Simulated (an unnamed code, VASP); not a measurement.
CdF2 in VASP and in the unnamed code

Contents of POSCAR:

```
CdF2
1.0
    0.0000000000      2.6940000000      2.6940000000
    2.2899000000      0.0000000000      2.6940000000
    2.2899000000      2.6940000000      0.0000000000
Cd F
1 2
Direct
    0.0000000000      0.0000000000      0.0000000000
    0.2500000000      0.2500000000      0.2500000000
    0.7500000000      0.7500000000      0.7500000000
```

File INCAR.step1:

```
ALGO     = Normal         # electronic algorithm
EDIFF    = 1E-5           # SCF threshold, eV
ENCUT    = 770            # plane-wave cutoff, eV
GGA      = PE             # functional
GGA_COMPAT= False        
ISMEAR   = 0              # smearing method
LASPH    = True           # aspherical terms in the spheres
LCHARG   = False          # write CHGCAR
LREAL    = False          # projectors in reciprocal space
LWAVE    = True           # write WAVECAR
NBANDS   = 24             # bands
NELM     = 120            # most SCF steps
PREC     = Accurate       # precision mode
SIGMA    = 0.05           # smearing width, eV
```

INCAR.step2

```
ALGO     = Normal         # electronic algorithm
EDIFF    = 1E-6           # SCF threshold, eV
ENCUT    = 770            # plane-wave cutoff, eV
GGA_COMPAT= False        
ISIF     = 2              # what is computed and relaxed
ISMEAR   = 0              # smearing method
ISTART   = 1            
LASPH    = True           # aspherical terms in the spheres
LCHARG   = False          # write CHGCAR
LMIXTAU  = True         
LREAL    = False          # projectors in reciprocal space
LWAVE    = False          # write WAVECAR
METAGGA  = R2SCAN         # meta-GGA
NBANDS   = 24             # bands
NELM     = 120            # most SCF steps
PREC     = Accurate       # precision mode
SIGMA    = 0.05           # smearing width, eV
```

KPOINTS

```
k-points
0
Gamma
  8 8 8
```

Input for the unnamed code:

```yaml
crystal:
  lattice:
    - [0.0, 2.694, 2.694]
    - [2.2899, 0.0, 2.694]
    - [2.2899, 2.694, 0.0]
  atoms:
    - { symbol: Cd, position: [0.0, 0.0, 0.0] }
    - { symbol: F, position: [0.25, 0.25, 0.25] }
    - { symbol: F, position: [0.75, 0.75, 0.75] }
basis:
  ecutwfc: 500
kpoints:
  mp_grid: { grid: [8, 8, 8] }
hamiltonian:
  xc: r2scan
scf:
  occupations: { method: gaussian, width: 0.05 }
output:
  forces: true
  stress: true
  eigenvalues: true
  write_density: true
  write_potential: true
  elf: true
  volumetric_format: npy
```

Change from the starting cell: strain -0.1500 x Voigt [1, 0, 0, 0, 0, 0], atoms carried along.

Alike in both runs: task single point; functional r2SCAN; k mesh 8 × 8 × 8; occupations gaussian, width 0.05 eV; no spin polarisation.

|  | VASP | unnamed code |
| --- | --- | --- |
| version | VASP 6.6.1 | unnamed code |
| potentials or method | VASP PAW PBE potentials, release 64 (Cd_sv_GW, F) | scalar-relativistic, plane waves, PAW |
| plane-wave cutoff (eV) | 770 | 500 |
| valence electrons in the cell | 34 | 34 |

|  | VASP | unnamed code | unnamed code less VASP |
| --- | --- | --- | --- |
| gap on the k mesh at the Fermi level (eV) | 3.61 | 3.62 | +0.011 |
| least direct gap on the mesh (eV) | 4.23 | 4.23 | -0.001 |
| pressure (GPa) | 26.3 | 26.8 | +0.51 |
| traceless stress, the component that is largest in VASP (GPa) | 16.90 | 16.90 | -0.007 |

VASP's potentials were made for PBE, not for r2SCAN. The functional is the same, so the differences come from potentials, cutoffs and numerics.

Run times:

|  | VASP | unnamed code |
| --- | --- | --- |
| wall time | not given | 8.4 s |
| run on | 1 core | 1 thread |
| processor | Intel Xeon 6975P-C (Granite Rapids) | Arm Neoverse V1 |
| launch command | `mpirun -np 1 vasp_std > vasp.out` | `dft run input.yaml --threads 1 --pin off --max-ram 2560MiB --backend cpu --events-out ev --progress --plain --runs-dir out` |

Each run was timed once on a host shared with other jobs, which can slow it. A time includes anything else that the run computed. The unnamed code was a development build. These times show the scale of the cost.
